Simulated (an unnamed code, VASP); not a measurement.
# One calculation of TiPt3, two programs

```
CELL_PARAMETERS angstrom
3.70251 0.00000 0.00000
0.00000 3.70251 0.00000
0.00000 0.00000 3.70251
ATOMIC_POSITIONS crystal
Ti 0.00000 0.00000 0.00000
Pt 0.00000 0.50000 0.50000
Pt 0.50000 0.00000 0.50000
Pt 0.50000 0.50000 0.00000
```

Alike in both runs: task single point; functional PBE; k mesh 12 × 12 × 12; occupations gaussian, width 0.1 eV; no spin polarisation.

|  | VASP | unnamed code |
| --- | --- | --- |
| version | VASP 6.6.1 | unnamed code |
| potentials or method | VASP PAW PBE potentials, release 64 (Ti_sv, Pt), cutoff 500 eV | scalar-relativistic, plane waves, PAW |
| valence electrons in the cell | 42 | 66 |

The unnamed code gave:

| Property | Result |
| --- | --- |
| gap on the k mesh at the Fermi level (eV) | none |
| pressure (GPa) | 73.3 |

**Question.** Estimate VASP's values.

**Answer.** gap on the k mesh at the Fermi level (eV): none; pressure (GPa): 72.9.

A gap of «none» marks a metal or a gap that the smearing closes. Both programs put the cell under a high pressure, so it lies far from rest at this level. VASP's potentials hold 42 valence electrons a cell and the unnamed code's 66, so a difference there can come from the potentials and not from the codes.

Neither program's run includes spin-orbit coupling. Noted on VASP's run: the cell as given lies far from equilibrium.
